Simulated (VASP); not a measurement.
# Si2Ni (Fm-3m) in VASP: notebook

Si2Ni is run at these levels: PBE; tasks: single point.

Program: VASP 6.6.1. These are calculated values, not measurements. Logs are shortened: lines on timing, memory, paths and dates and some standing lists are left out, and cuts for length are marked.

### 1 The cell of the first run

Symmetry: Fm-3m, No. 225, cubic system. Conventional cell: a = 5.406 Å, b = 5.406 Å, c = 5.406 Å, α = 90.00°, β = 90.00°, γ = 90.00°. Si (site symmetry -43m) has 4 Ni at 2.34 Å and 6 Si at 2.70 Å within 3.1 Å. Within 3.1 Å of Ni (site symmetry m-3m) lie 8 Si at 2.34 Å.

### 2 Single point, PBE, collinear spin, ferromagnetic start

INCAR reads:

```
SYSTEM = Si2Ni
PREC = Accurate
ENCUT = 600
EDIFF = 1E-6
ISMEAR = -1
SIGMA = 0.1
LREAL = .False.
LASPH = .True.
NELM = 200
ALGO = Normal
ISIF = 2
LWAVE = .False.
LCHARG = .True.
ISPIN = 2
MAGMOM = 0 0 1
LORBIT = 11
LMAXMIX = 4
GGA = PE
LELF = .True.
LVHAR = .True.
NBANDS = 20
GGA_COMPAT = .False.
```

KPOINTS reads:

```
regular mesh
0
Gamma
  7 7 7
  0 0 0
```

POSCAR reads:

```
Si2Ni
1.0
    0.0000000000      2.7030000000      2.7030000000
    2.7030000000      0.0000000000      2.7030000000
    2.7030000000      2.7030000000      0.0000000000
Si Ni
2 1
Direct
    0.2500000000      0.2500000000      0.2500000000
    0.7500000000      0.7500000000      0.7500000000
    0.0000000000      0.0000000000      0.0000000000
```

Potentials or basis: VASP PAW PBE potentials, release 64 (Si, Ni).

Launch:

```sh
$ cat potpaw_PBE.64/Si/POTCAR potpaw_PBE.64/Ni/POTCAR > POTCAR
$ mpirun -np 1 vasp_std > vasp.out
```

OUTCAR:

```text
SYSTEM = Si2Ni
   PREC = Accurate
   ENCUT = 600
   EDIFF = 1E-6
   ISMEAR = -1
   LREAL = .False.
   LASPH = .True.
   NELM = 200
   ISIF = 2
   ISPIN = 2
   LORBIT = 11
   GGA = PE

 ion  position               nearest neighbor table
   1  0.250  0.250  0.250-   3 2.34   3 2.34   3 2.34   3 2.34   2 2.70   2 2.70   2 2.70   2 2.70
                             2 2.70   2 2.70
   2  0.750  0.750  0.750-   3 2.34   3 2.34   3 2.34   3 2.34   1 2.70   1 2.70   1 2.70   1 2.70
                             1 2.70   1 2.70
   3  0.000  0.000  0.000-   2 2.34   1 2.34   2 2.34   1 2.34   2 2.34   2 2.34   1 2.34   1 2.34

  LATTYP: Found a face centered cubic cell.
 ALAT       =     5.4060000000

  Lattice vectors:

 A1 = (   0.0000000000,   2.7030000000,   2.7030000000)
 A2 = (   2.7030000000,   0.0000000000,   2.7030000000)
 A3 = (   2.7030000000,   2.7030000000,   0.0000000000)

Analysis of symmetry for initial positions (statically):
=====================================================================
 Subroutine PRICEL returns:
 Original cell was already a primitive cell.

 Routine SETGRP: Setting up the symmetry group for a
 face centered cubic supercell.

 Subroutine GETGRP returns: Found 48 space group operations
 (whereof 48 operations were pure point group operations)
 out of a pool of 48 trial point group operations.

The static configuration has the point symmetry O_h .

Analysis of symmetry for dynamics (positions and initial velocities):
=====================================================================
 Subroutine PRICEL returns:
 Original cell was already a primitive cell.

 Routine SETGRP: Setting up the symmetry group for a
 face centered cubic supercell.

 Subroutine GETGRP returns: Found 48 space group operations
 (whereof 48 operations were pure point group operations)
 out of a pool of 48 trial point group operations.

The dynamic configuration has the point symmetry O_h .

Analysis of structural, dynamic, and magnetic symmetry:
=====================================================================
 Subroutine PRICEL returns:
 Original cell was already a primitive cell.

 Routine SETGRP: Setting up the symmetry group for a
 face centered cubic supercell.

 Subroutine GETGRP returns: Found 48 space group operations
 (whereof 48 operations were pure point group operations)
 out of a pool of 48 trial point group operations.

The overall configuration has the point symmetry O_h .

 Subroutine INISYM returns: Found 48 space group operations
 (whereof 48 operations are pure point group operations),
 and found     1 'primitive' translations

----------------------------------------------------------------------------------------

                                     Primitive cell

  volume of cell :      39.4974

  direct lattice vectors                    reciprocal lattice vectors
     0.000000000  2.703000000  2.703000000    -0.184979652  0.184979652  0.184979652
     2.703000000  0.000000000  2.703000000     0.184979652 -0.184979652  0.184979652
     2.703000000  2.703000000  0.000000000     0.184979652  0.184979652 -0.184979652

  length of vectors
     3.822619259  3.822619259  3.822619259     0.320394156  0.320394156  0.320394156

  position of ions in fractional coordinates (direct lattice)
     0.250000000  0.250000000  0.250000000
     0.750000000  0.750000000  0.750000000
     0.000000000  0.000000000  0.000000000

  ion indices of the primitive-cell ions
   primitive index   ion index
                 1           1
                 2           2
                 3           3

----------------------------------------------------------------------------------------

 KPOINTS: regular mesh

Automatic generation of k-mesh.
 Grid dimensions read from file:
 generate k-points for:    7    7    7

 Generating k-lattice:

  Cartesian coordinates                     Fractional coordinates (reciprocal lattice)
    -0.026425665  0.026425665  0.026425665     0.142857143  0.000000000  0.000000000
     0.026425665 -0.026425665  0.026425665     0.000000000  0.142857143  0.000000000
     0.026425665  0.026425665 -0.026425665     0.000000000  0.000000000  0.142857143

  Length of vectors
     0.045770594  0.045770594  0.045770594

  Shift w.r.t. Gamma in fractional coordinates (k-lattice)
     0.000000000  0.000000000  0.000000000

 Subroutine IBZKPT returns following result:
 ===========================================

 Found     20 irreducible k-points:

 Following reciprocal coordinates:
            Coordinates               Weight
  0.000000  0.000000  0.000000      1.000000
  0.142857  0.000000  0.000000      8.000000
  0.285714  0.000000  0.000000      8.000000
  0.428571  0.000000  0.000000      8.000000
  0.142857  0.142857  0.000000      6.000000
  0.285714  0.142857  0.000000     24.000000
[... 12 lines left out ...]
 -0.428571  0.428571  0.142857     24.000000
 -0.285714  0.428571  0.142857     24.000000
   k-points           NKPTS =     20   k-points in BZ     NKDIM =     20   number of bands    NBANDS=     20
   number of dos      NEDOS =    301   number of ions     NIONS =      3
   total plane-waves  NPLWV =  32768
   dimension x,y,z NGX =    32 NGY =   32 NGZ =   32
   dimension x,y,z NGXF=    64 NGYF=   64 NGZF=   64
   ions per type =               2   1
   NGX,Y,Z   is equivalent  to a cutoff of  13.92, 13.92, 13.92 a.u.
   NGXF,Y,Z  is equivalent  to a cutoff of  27.83, 27.83, 27.83 a.u.
 SYSTEM =  Si2Ni
   PREC   = accura    normal or accurate (medium, high low for compatibility)
   ISTART =      0    job   : 0-new  1-cont  2-samecut
   ICHARG =      2    charge: 1-file 2-atom 10-const
   ISPIN  =      2    spin polarized calculation?
   LNONCOLLINEAR =      F non collinear calculations
   LSORBIT =      F    spin-orbit coupling
   LASPH  =      T    aspherical Exc in radial PAW
   ENCUT  =  600.0 eV  44.10 Ry    6.64 a.u.   7.63  7.63  7.63*2*pi/ulx,y,z
   NELM   =    200;   NELMIN=  2; NELMDL= -5     # of ELM steps
   EDIFF  = 0.1E-05   stopping-criterion for ELM
   LREAL  =      F    real-space projection
   EDIFFG = 0.1E-04   stopping-criterion for IOM
   NSW    =      0    number of steps for IOM
   IBRION =     -1    ionic relax: 0-MD 1-quasi-New 2-CG
   NFREE  =      0    steps in history (QN), initial steepest desc. (CG)
   ISIF   =      2    stress and relaxation
   ISYM   =      2    0-nonsym 1-usesym 2-fastsym
   POTIM  = 0.5000    time-step for ionic-motion
   TEBEG  =    0.0;   TEEND  =   0.0 temperature during run
   PSTRESS=    0.0 pullay stress
   NELECT =      18.0000    total number of electrons
   NUPDOWN=      -1.0000    fix difference up-down
   EMIN   =  10.00;   EMAX   =-10.00  energy-range for DOS
   EFERMI =   0.00;   METHOD = LEGACY
   ISMEAR =    -1;   SIGMA  =   0.10  broadening in eV -4-tet -1-fermi 0-gaus
   EFERMI_NEDOS =   21; number of points for ismear=-14 and -15
   IALGO  =     38    algorithm
   IMIX   =      4    mixing-type and parameters
     AMIX     =   0.40;   BMIX     =  1.00
     AMIX_MAG =   1.60;   BMIX_MAG =  1.00
  volume/ion in A,a.u.               =      13.17        88.85
  Fermi-wavevector in a.u.,A,eV,Ry     =   1.259823  2.380721 21.594550  1.587155
  Thomas-Fermi vector in A             =   2.393364
   LORBIT       =     11    0 simple, 1 ext, 2 COOP (PROOUT), +10 PAW based schemes
   GGA     = PE    functional components
   LHFCALC =     F    Hartree Fock is set to
   AEXX    =    0.0000 exact exchange contribution
   IVDW    =     0    specifies the selected vdW correction
   LEPSILON=     F    determine dielectric tensor
   LRPA    =     F    only Hartree local field effects (RPA)
 spin polarized calculation
  energy-cutoff  :      600.00
  volume of cell :       39.50
 maximum number of plane-waves:      1363
   NGX = 15   NGY = 15   NGZ = 15

 number of electron      18.0000004 magnetization      -0.0002970

 number of electron      18.0000004 magnetization       0.0001110

 Free energy of the ion-electron system (eV)
  ---------------------------------------------------
  ext. energy  EPLUGINS =         0.00000000
  ---------------------------------------------------
  free energy    TOTEN  =       -17.38686502 eV

  energy without entropy =      -17.36528262  energy(sigma->0) =      -17.37607382

 E-fermi :  10.3922     XC(G=0): -11.5868

 val. band max:       10.3379054672   @ k =  -0.4286   0.4286   0.0000
 cond. band min:      10.4088363689   @ k =   0.4286   0.2857   0.0000
 fundamental gap:      0.0709309018
 Fermi energy:        10.3921613788

 spin component 1

 k-point     1 :       0.0000    0.0000    0.0000
  band No.  band energies     occupation
      1      -3.3993      1.00000
      2       5.2454      1.00000
      3       5.2454      1.00000
      4       5.2454      1.00000
      5       6.9343      1.00000
      6       6.9343      1.00000
[... 12 lines left out ...]
     19      19.6272      0.00000
     20      23.3433      0.00000

 k-point     2 :       0.1429    0.0000    0.0000
  band No.  band energies     occupation
      1      -3.0974      1.00000
      2       4.6478      1.00000
      3       5.3381      1.00000
      4       5.3381      1.00000
      5       6.8855      1.00000
      6       6.8855      1.00000
[... 12 lines left out ...]
     19      20.9633      0.00000
     20      24.3009      0.00000
[... 372 lines left out ...]
      2       2.4453      1.00000
      3       3.4823      1.00000
      4       4.7070      1.00000
      5       6.2624      1.00000
      6       6.7977      1.00000
[... 12 lines left out ...]
     19      24.3905      0.00000
     20      25.5270      0.00000

 k-point    20 :      -0.2857    0.4286    0.1429
  band No.  band energies     occupation
      1       1.2978      1.00000
      2       1.3693      1.00000
      3       3.3616      1.00000
      4       4.4318      1.00000
      5       6.5538      1.00000
      6       6.6256      1.00000
[... 12 lines left out ...]
     19      23.8753      0.00000
     20      27.0153      0.00000
 Fermi energy:        10.3921613788

 spin component 2

 k-point     1 :       0.0000    0.0000    0.0000
  band No.  band energies     occupation
      1      -3.3992      1.00000
      2       5.2454      1.00000
      3       5.2454      1.00000
      4       5.2454      1.00000
      5       6.9343      1.00000
      6       6.9343      1.00000
[... 12 lines left out ...]
     19      19.6272      0.00000
     20      23.3433      0.00000

 k-point     2 :       0.1429    0.0000    0.0000
  band No.  band energies     occupation
      1      -3.0974      1.00000
      2       4.6478      1.00000
      3       5.3381      1.00000
      4       5.3381      1.00000
      5       6.8855      1.00000
      6       6.8855      1.00000
[... 12 lines left out ...]
     19      20.9634      0.00000
     20      24.3010      0.00000
[... 373 lines left out ...]
      3       3.4824      1.00000
      4       4.7070      1.00000
      5       6.2624      1.00000
      6       6.7977      1.00000
[... 12 lines left out ...]
     19      24.3906      0.00000
     20      25.5272      0.00000

 k-point    20 :      -0.2857    0.4286    0.1429
  band No.  band energies     occupation
      1       1.2979      1.00000
      2       1.3693      1.00000
      3       3.3616      1.00000
      4       4.4319      1.00000
      5       6.5538      1.00000
      6       6.6256      1.00000
[... 12 lines left out ...]
     19      23.8753      0.00000
     20      27.0080      0.00000

------------------------ aborting loop because EDIFF is reached ----------------------------------------

  FORCE on cell =-STRESS in cart. coord.  units (eV):
  Direction    XX          YY          ZZ          XY          YZ          ZX
  --------------------------------------------------------------------------------------
  -------------------------------------------------------------------------------------
  Total        0.7280564      0.7280564      0.7280564     -0.0000000      0.0000000     -0.0000000
  in kB       29.5329921     29.5329921     29.5329921     -0.0000000      0.0000000     -0.0000000
  external PRESSURE =      29.5329921 kB  Pullay stress =       0.0000000 kB

 VOLUME and BASIS-vectors are now :
 -----------------------------------------------------------------------------
  energy-cutoff  :      600.00
  volume of cell :       39.50
      direct lattice vectors                 reciprocal lattice vectors
     0.000000000  2.703000000  2.703000000    -0.184979652  0.184979652  0.184979652
     2.703000000  0.000000000  2.703000000     0.184979652 -0.184979652  0.184979652
     2.703000000  2.703000000  0.000000000     0.184979652  0.184979652 -0.184979652

 POSITION                                       TOTAL-FORCE (eV/Angst)
 -----------------------------------------------------------------------------------
      1.35150      1.35150      1.35150        -0.000000     -0.000000     -0.000000
      4.05450      4.05450      4.05450         0.000000      0.000000      0.000000
      0.00000      0.00000      0.00000         0.000000      0.000000     -0.000000
 -----------------------------------------------------------------------------------
    total drift:                                0.000000     -0.000000      0.000000

  FREE ENERGIE OF THE ION-ELECTRON SYSTEM (eV)
  ---------------------------------------------------
  free  energy   TOTEN  =       -17.3868650209 eV

  energy  without entropy=      -17.3652826239  energy(sigma->0) =      -17.37607382

 total charge

# of ion       s       p       d       tot
------------------------------------------
    1        0.739   0.846   0.000   1.585
    2        0.739   0.846   0.000   1.585
    3        0.558   0.802   8.447   9.807
--------------------------------------------------
tot          2.036   2.494   8.447  12.977

 magnetization (x)

# of ion       s       p       d       tot
------------------------------------------
    1        0.000   0.000   0.000   0.000
    2        0.000   0.000   0.000   0.000
    3       -0.000   0.000  -0.000  -0.000
--------------------------------------------------
tot          0.000   0.000  -0.000  -0.000
```

It took 47 s on 1 thread of Intel Xeon 8481C, shared host; peak memory 0.21 GiB.

Results:

```
Free energy                                           : -17.3869 eV
Pressure                                              : 3.0 GPa
Band gap on the k mesh                                : zero (filled and empty bands overlap)
Net moment                                            : 0.00 μB per cell
Valence electrons inside the program's atomic spheres : Si 1.58; Ni 9.81
```

Caveat: the moments typed at the start vanished in this run.

### 3 Single point, PBE, collinear spin, ferromagnetic start

INCAR reads:

```
SYSTEM = Si2Ni
PREC = Accurate ; ENCUT = 600
EDIFF = 1E-6 ; ISMEAR = -1
SIGMA = 0.1 ; LREAL = .FALSE.
LASPH = .TRUE. ; NELM = 200
ALGO = Normal ; ISIF = 2
LWAVE = .FALSE. ; LCHARG = .FALSE.
ISPIN = 2 ; MAGMOM = 0 0 1
LORBIT = 11 ; LMAXMIX = 4
GGA = PE ; NBANDS = 20
GGA_COMPAT = .FALSE.
```

KPOINTS reads:

```
Automatic mesh
0
G
  6 6 6
  0 0 0
```

POSCAR is that of step 2.

Potentials or basis: VASP PAW PBE potentials, release 64 (Si, Ni).

Launch:

```sh
$ cat potpaw_PBE.64/Si/POTCAR potpaw_PBE.64/Ni/POTCAR > POTCAR
$ mpirun -np 1 vasp_std > vasp.out
```

Run time: 24 s. Hardware: 1 thread of Intel Xeon (Emerald Rapids), shared host; peak memory 0.21 GiB.

The run converged. Its results:

```
Free energy                                           : -17.3733 eV
Pressure                                              : 3.7 GPa
Band gap on the k mesh                                : zero (filled and empty bands overlap)
Net moment                                            : 0.00 μB per cell
Valence electrons inside the program's atomic spheres : Si 1.59; Ni 9.81
```

Levels at points of the mesh, in eV from the Fermi level:
Spin up:
| k point | band 5 | band 6 | band 7 | band 8 | band 9 | band 10 | band 11 | band 12 | band 13 | band 14 |
| --- | --- | --- | --- | --- | --- | --- | --- | --- | --- | --- |
| (0.00, 0.00, 0.00) | -3.56 | -3.56 | -0.36 | 1.65 | 1.65 | 1.65 | 2.22 | 2.22 | 2.22 | 4.66 |
| (0.50, 0.00, 0.00) | -3.76 | -3.37 | -3.37 | -1.51 | -1.51 | 1.73 | 1.75 | 1.75 | 2.55 | 9.14 |
| (0.50, 0.50, 0.00) | -4.59 | -3.65 | -3.65 | -3.48 | -3.15 | -0.47 | 1.36 | 7.67 | 8.25 | 8.25 |
Spin down:
```tsv
k point	band 6	band 7	band 8	band 9	band 10	band 11	band 12	band 13
(0.00, 0.00, 0.00)	-3.56	-0.36	1.65	1.65	1.65	2.22	2.22	2.22
(0.50, 0.00, 0.00)	-3.37	-3.37	-1.51	-1.51	1.73	1.75	1.75	2.55
(0.50, 0.50, 0.00)	-3.65	-3.65	-3.48	-3.15	-0.47	1.36	7.67	8.25
```

Caveat: the cell stands under pressure; the moments typed at the start vanished in this run.

The gap in the log of VASP goes by the Fermi energy; the results here count the filled bands.